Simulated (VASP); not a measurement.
# La (P6_3/mmc) in VASP: a series of runs, part 2 of 2

VASP 6.6.1.

## (3) Relaxation of cell and atoms, PBEsol

This run uses another cell than the first one, of 37.42 Å³/atom.

Contents of INCAR:

```
SYSTEM = La
ALGO = Normal ; EDIFF = 1E-6
EDIFFG = -0.01 ; ENCUT = 600
GGA = PS ; IBRION = 2
ISIF = 3 ; ISMEAR = -1
LASPH = .TRUE. ; LCHARG = .FALSE.
LREAL = .FALSE. ; LWAVE = .FALSE.
NELM = 60 ; NSW = 80
PREC = Accurate ; SIGMA = 0.02
```

Contents of KPOINTS:

```
k-points
0
G
  8 8 2
  0 0 0
```

Contents of POSCAR:

```
La
1.0
    3.7700000000      0.0000000000      0.0000000000
   -1.8850000000      3.2649157700      0.0000000000
    0.0000000000      0.0000000000     12.1590000000
La
4
Direct
    0.0000000000      0.0000000000      0.0000000000
    0.0000000000      0.0000000000      0.5000000000
    0.3333333333      0.6666666667      0.7500000000
    0.6666666667      0.3333333333      0.2500000000
```

Potentials or basis: VASP PAW PBE potentials, release 64 (La).

Command:

```console
$ cat potpaw_PBE.64/La/POTCAR > POTCAR
$ mpirun -np 1 vasp_std > vasp.out
```

OUTCAR:

```text
SYSTEM = La
   EDIFF = 1E-6
   EDIFFG = -0.01
   ENCUT = 600
   GGA = PS
   IBRION = 2
   ISIF = 3
   ISMEAR = -1
   LASPH = .TRUE.
   LREAL = .FALSE.
   NELM = 60
   NSW = 80
   PREC = Accurate

 ion  position               nearest neighbor table
   1  0.000  0.000  0.000-
   2  0.000  0.000  0.500-
   3  0.333  0.667  0.750-
   4  0.667  0.333  0.250-

  LATTYP: Found a hexagonal cell.
 ALAT       =     3.7700000000
 C/A-ratio  =     3.2251989390

  Lattice vectors:

 A1 = (   3.7700000000,   0.0000000000,   0.0000000000)
 A2 = (  -1.8850000000,   3.2649157700,   0.0000000000)
 A3 = (   0.0000000000,   0.0000000000,  12.1590000000)

Analysis of symmetry for initial positions (statically):
=====================================================================
 Subroutine PRICEL returns:
 Original cell was already a primitive cell.

 Routine SETGRP: Setting up the symmetry group for a
 hexagonal supercell.

 Subroutine GETGRP returns: Found 24 space group operations
 (whereof 12 operations were pure point group operations)
 out of a pool of 24 trial point group operations.

The static configuration has the point symmetry D_3d.
 The point group associated with its full space group is D_6h.

Analysis of symmetry for dynamics (positions and initial velocities):
=====================================================================
 Subroutine PRICEL returns:
 Original cell was already a primitive cell.

 Routine SETGRP: Setting up the symmetry group for a
 hexagonal supercell.

 Subroutine GETGRP returns: Found 24 space group operations
 (whereof 12 operations were pure point group operations)
 out of a pool of 24 trial point group operations.

The dynamic configuration has the point symmetry D_3d.
 The point group associated with its full space group is D_6h.

 Subroutine INISYM returns: Found 24 space group operations
 (whereof 12 operations are pure point group operations),
 and found     1 'primitive' translations

----------------------------------------------------------------------------------------

                                     Primitive cell

  volume of cell :     149.6619

  direct lattice vectors                    reciprocal lattice vectors
     3.770000000  0.000000000  0.000000000     0.265251989  0.153143308  0.000000000
    -1.885000000  3.264915770  0.000000000     0.000000000  0.306286615  0.000000000
     0.000000000  0.000000000 12.159000000     0.000000000  0.000000000  0.082243606

  length of vectors
     3.770000000  3.769999998 12.159000000     0.306286615  0.306286615  0.082243606

  position of ions in fractional coordinates (direct lattice)
     0.000000000  0.000000000  0.000000000
     0.000000000  0.000000000  0.500000000
     0.333333333  0.666666667  0.750000000
     0.666666667  0.333333333  0.250000000

  ion indices of the primitive-cell ions
   primitive index   ion index
                 1           1
                 2           2
                 3           3
                 4           4

----------------------------------------------------------------------------------------

 KPOINTS: k-points

Automatic generation of k-mesh.
 Grid dimensions read from file:
 generate k-points for:    8    8    2

 Generating k-lattice:

  Cartesian coordinates                     Fractional coordinates (reciprocal lattice)
     0.033156499  0.019142913  0.000000000     0.125000000 -0.000000000  0.000000000
     0.000000000  0.038285827  0.000000000     0.000000000  0.125000000  0.000000000
     0.000000000  0.000000000  0.041121803     0.000000000  0.000000000  0.500000000

  Length of vectors
     0.038285827  0.038285827  0.041121803

  Shift w.r.t. Gamma in fractional coordinates (k-lattice)
     0.000000000  0.000000000  0.000000000

 Subroutine IBZKPT returns following result:
 ===========================================

 Found     20 irreducible k-points:

 Following reciprocal coordinates:
            Coordinates               Weight
  0.000000  0.000000  0.000000      1.000000
  0.125000  0.000000  0.000000      6.000000
  0.250000  0.000000  0.000000      6.000000
  0.375000 -0.000000  0.000000      6.000000
  0.500000  0.000000  0.000000      3.000000
  0.125000  0.125000  0.000000      6.000000
[... 12 lines left out ...]
  0.250000  0.250000  0.500000      6.000000
  0.375000  0.250000  0.500000      6.000000
   k-points           NKPTS =     20   k-points in BZ     NKDIM =     20   number of bands    NBANDS=     26
   number of dos      NEDOS =    301   number of ions     NIONS =      4
   total plane-waves  NPLWV =  88200
   dimension x,y,z NGX =    30 NGY =   30 NGZ =   98
   dimension x,y,z NGXF=    60 NGYF=   60 NGZF=  196
   ions per type =               4
   NGX,Y,Z   is equivalent  to a cutoff of  13.23, 13.23, 13.40 a.u.
   NGXF,Y,Z  is equivalent  to a cutoff of  26.46, 26.46, 26.80 a.u.
 SYSTEM =  La
   PREC   = accura    normal or accurate (medium, high low for compatibility)
   ISTART =      0    job   : 0-new  1-cont  2-samecut
   ICHARG =      2    charge: 1-file 2-atom 10-const
   ISPIN  =      1    spin polarized calculation?
   LNONCOLLINEAR =      F non collinear calculations
   LSORBIT =      F    spin-orbit coupling
   LASPH  =      T    aspherical Exc in radial PAW
   ENCUT  =  600.0 eV  44.10 Ry    6.64 a.u.   7.53  7.53 24.28*2*pi/ulx,y,z
   NELM   =     60;   NELMIN=  2; NELMDL= -5     # of ELM steps
   EDIFF  = 0.1E-05   stopping-criterion for ELM
   LREAL  =      F    real-space projection
   EDIFFG = -.1E-01   stopping-criterion for IOM
   NSW    =     80    number of steps for IOM
   IBRION =      2    ionic relax: 0-MD 1-quasi-New 2-CG
   NFREE  =      1    steps in history (QN), initial steepest desc. (CG)
   ISIF   =      3    stress and relaxation
   ISYM   =      2    0-nonsym 1-usesym 2-fastsym
   POTIM  = 0.5000    time-step for ionic-motion
   TEBEG  =    0.0;   TEEND  =   0.0 temperature during run
   PSTRESS=    0.0 pullay stress
   NELECT =      44.0000    total number of electrons
   NUPDOWN=      -1.0000    fix difference up-down
   EMIN   =  10.00;   EMAX   =-10.00  energy-range for DOS
   EFERMI =   0.00;   METHOD = LEGACY
   ISMEAR =    -1;   SIGMA  =   0.02  broadening in eV -4-tet -1-fermi 0-gaus
   EFERMI_NEDOS =   21; number of points for ismear=-14 and -15
   IALGO  =     38    algorithm
   IMIX   =      4    mixing-type and parameters
     AMIX     =   0.40;   BMIX     =  1.00
     AMIX_MAG =   1.60;   BMIX_MAG =  1.00
  volume/ion in A,a.u.               =      37.42       252.49
  Fermi-wavevector in a.u.,A,eV,Ry     =   1.088567  2.057094 16.122618  1.184979
  Thomas-Fermi vector in A             =   2.224752
   LORBIT       =      0    0 simple, 1 ext, 2 COOP (PROOUT), +10 PAW based schemes
   GGA     = PS    functional components
   LHFCALC =     F    Hartree Fock is set to
   AEXX    =    0.0000 exact exchange contribution
   IVDW    =     0    specifies the selected vdW correction
   LEPSILON=     F    determine dielectric tensor
   LRPA    =     F    only Hartree local field effects (RPA)
 conjugate gradient relaxation of ions
 non-spin polarized calculation
  energy-cutoff  :      600.00
  volume of cell :      149.66
 maximum number of plane-waves:      5029
   NGX = 15   NGY = 15   NGZ = 49

--------------------------------------- Ionic step        1  -------------------------------------------

 number of electron      43.9999996 magnetization

 Free energy of the ion-electron system (eV)
  ---------------------------------------------------
  ext. energy  EPLUGINS =         0.00000000
  ---------------------------------------------------
  free energy    TOTEN  =       -21.30410009 eV

  energy without entropy =      -21.29548442  energy(sigma->0) =      -21.29979225

------------------------ aborting loop because EDIFF is reached ----------------------------------------

  FORCE on cell =-STRESS in cart. coord.  units (eV):
  Direction    XX          YY          ZZ          XY          YZ          ZX
  --------------------------------------------------------------------------------------
  -------------------------------------------------------------------------------------
  Total       -2.2411512     -2.2411512     -2.0814076      0.0000000     -0.0000000      0.0000000
  in kB      -23.9922269    -23.9922268    -22.2821207      0.0000000     -0.0000000      0.0000000
  external PRESSURE =     -23.4221914 kB  Pullay stress =       0.0000000 kB
[... 25 lines left out ...]
--------------------------------------- Ionic step        2  -------------------------------------------

 number of electron      44.0000005 magnetization

 E-fermi :   8.4697     XC(G=0):  -9.9862

 val. band max:        8.4599202878   @ k =   0.2500   0.2500   0.5000
 cond. band min:       8.4983453579   @ k =   0.2500   0.1250   0.0000
 fundamental gap:      0.0384250700
 Fermi energy:         8.4696613608

 k-point     1 :       0.0000    0.0000    0.0000
  band No.  band energies     occupation
      1     -24.3193      2.00000
      2     -24.1881      2.00000
      3     -24.1837      2.00000
      4     -24.0466      2.00000
      5      -8.8325      2.00000
      6      -8.0194      2.00000
[... 758 lines left out ...]
--------------------------------------- Ionic step        7  -------------------------------------------

 number of electron      44.0000001 magnetization

 Free energy of the ion-electron system (eV)
  ---------------------------------------------------
  ext. energy  EPLUGINS =         0.00000000
  ---------------------------------------------------
  free energy    TOTEN  =       -21.40901680 eV

  energy without entropy =      -21.40166562  energy(sigma->0) =      -21.40534121

 E-fermi :   8.6285     XC(G=0): -10.0512

 val. band max:        8.6096067872   @ k =   0.2500   0.2500   0.5000
 cond. band min:       8.6503613941   @ k =   0.1250   0.1250   0.0000
 fundamental gap:      0.0407546069
 Fermi energy:         8.6285010065

 k-point     1 :       0.0000    0.0000    0.0000
  band No.  band energies     occupation
      1     -24.1467      2.00000
      2     -24.0035      2.00000
      3     -23.9991      2.00000
      4     -23.8489      2.00000
      5      -8.7072      2.00000
      6      -7.8491      2.00000
[... 600 lines left out ...]
  FREE ENERGIE OF THE ION-ELECTRON SYSTEM (eV)
  ---------------------------------------------------
  free  energy   TOTEN  =       -21.4090167973 eV

  energy  without entropy=      -21.4016656185  energy(sigma->0) =      -21.40534121

 reached required accuracy - stopping structural energy minimisation
```

OSZICAR:

```text
N       E                     dE             d eps       ncg     rms          rms(c)
DAV:   1     0.591206566132E+03    0.59121E+03   -0.16498E+04  1040   0.258E+03
DAV:   2     0.130552692172E+03   -0.46065E+03   -0.45505E+03  1624   0.453E+02
[... 66 lines left out ...]
   6 F= -.21408997E+02 E0= -.21405260E+02  d E =-.119346E-02
       N       E                     dE             d eps       ncg     rms          rms(c)
DAV:   1    -0.214090834898E+02   -0.87198E-04   -0.61618E-03  1482   0.141E+00    0.382E-02
DAV:   2    -0.214090362956E+02    0.47194E-04   -0.21629E-04  1808   0.168E-01    0.208E-02
DAV:   3    -0.214090165627E+02    0.19733E-04   -0.10180E-04  1840   0.104E-01    0.516E-03
DAV:   4    -0.214090167973E+02   -0.23466E-06   -0.57894E-06  1128   0.234E-02
   7 F= -.21409017E+02 E0= -.21405341E+02  d E =-.121324E-02
```

CONTCAR:

```text
La
   1.00000000000000
     3.6588934812844456    0.0000000000000000    0.0000000000000000
    -1.8294467406422228    3.1686947024678669   -0.0000000000000000
    -0.0000000000000000   -0.0000000000000000   11.7307095607362726
  La
     4
Direct
     0.0000000000000000    1.0000000000000000    0.0000000000000000
     0.0000000000000000    1.0000000000000000    0.5000000000000000
     0.3333333332999970    0.6666666667000030    0.7500000000000000
     0.6666666667000030    0.3333333332999970    0.2500000000000000

  0.00000000E+00  0.00000000E+00  0.00000000E+00
  0.00000000E+00  0.00000000E+00  0.00000000E+00
  0.00000000E+00  0.00000000E+00  0.00000000E+00
  0.00000000E+00  0.00000000E+00  0.00000000E+00
```

Wall time 5.4 min (1 thread of AMD EPYC 9R45 (Zen 5), shared host); peak memory 0.32 GiB.

Results:

- Free energy: -21.4090 eV
- Relaxed volume: 34.00 Å³/atom
- Relaxed cell: a = 3.659 Å, b = 3.659 Å, c = 11.731 Å, α = 90.00°, β = 90.00°, γ = 120.00°
- Space group after relaxing (to 0.1 Å): P6_3/mmc (No. 194)
- Energy gained by relaxing: 26.2 meV/atom
- Ionic steps: 7
- Pressure after relaxing: 0.0 GPa
- Band gap on the k mesh: zero (bands 22 and 23 overlap by 1.00 eV)

The path:
| step | energy change (eV) | largest force (eV/Å) | pressure (GPa) | volume (Å³) |
| --- | --- | --- | --- | --- |
| 1 | 0.0000 | 0.0000 | -2.34 | 149.66 |
| 2 | -0.1015 | 0.0000 | -0.36 | 138.12 |
| 3 | -0.1037 | 0.0000 | -0.06 | 136.48 |
| 4 | -0.1037 | 0.0000 | 0.00 | 136.20 |
| 5 | -0.1047 | 0.0000 | 0.01 | 136.09 |
| 6 | -0.1049 | 0.0000 | 0.03 | 136.02 |
| 7 | -0.1049 | 0.0000 | 0.03 | 136.00 |

Final structure:
```
La
1.0
     3.65889    0.00000    0.00000
    -1.82945    3.16869    0.00000
     0.00000    0.00000   11.73071
La
4
Direct
  0.00000 0.00000 0.00000
  0.00000 0.00000 0.50000
  0.33333 0.66667 0.75000
  0.66667 0.33333 0.25000
```

Caveat: the PAW data sets were made with another functional, which shifts forces and pressure a little; spin-orbit coupling is left out, which moves the levels of the heavy elements.

The gap in the log of VASP goes by the Fermi energy; the results here count the filled bands.